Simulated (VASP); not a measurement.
Set up this calculation in VASP 6.6.1, as the native input.

| Item | Value |
| --- | --- |
| Task | single point |
| Functional | PBEsol |
| Potentials or basis | VASP PAW PBE potentials, release 64 (Cd, Te) |
| Cutoff | 500 eV |
| k mesh | 5 × 5 × 5 |
| Occupations | gaussian, width 0.01 eV |
| Spin | no spin polarisation |
| Dipole correction | no |
| Further INCAR settings | ALGO = Normal; EDIFF = 1e-06; NBANDS = 16 |

The structure of CdTe lies in POSCAR:

```
CdTe
1.0
    4.5325540000      0.0000000000      0.0000000000
    2.2662770000      3.9253069080      0.0000000000
    2.2662770000      1.3084356360      3.7008148439
Cd Te
1 1
Direct
    0.0000000000      0.0000000000      0.0000000000
    0.2500000000      0.2500000000      0.2500000000
```

The input as run:

INCAR

```
SYSTEM = CdTe
PREC = Accurate
ENCUT = 500
EDIFF = 1E-6
ISMEAR = 0
SIGMA = 0.01
LREAL = .FALSE.
LASPH = .TRUE.
NELM = 120
ALGO = Normal
ISIF = 2
LWAVE = .FALSE.
LCHARG = .FALSE.
GGA = PS
NBANDS = 16
GGA_COMPAT = .FALSE.
```

KPOINTS

```
regular mesh
0
G
  5 5 5
  0 0 0
```

Potentials or basis: VASP PAW PBE potentials, release 64 (Cd, Te).

Run with:

```bash
$ cat potpaw_PBE.64/Cd/POTCAR potpaw_PBE.64/Te/POTCAR > POTCAR
$ mpirun -np 1 vasp_std > vasp.out
```

It gave:

```json
{
 "Pressure": "1.9 GPa",
 "Band gap on the k mesh": "0.76 eV, direct"
}
```

Caveat: the PAW data sets were made with another functional, which shifts forces and pressure a little; spin-orbit coupling is left out, which moves the levels of the heavy elements.

Run time: 12 s on 1 thread of Intel(R) Xeon(R) Platinum 8259CL CPU @ 2.50GHz (Skylake/Cascade Lake), with other jobs on the host, peak memory 0.2 GiB.
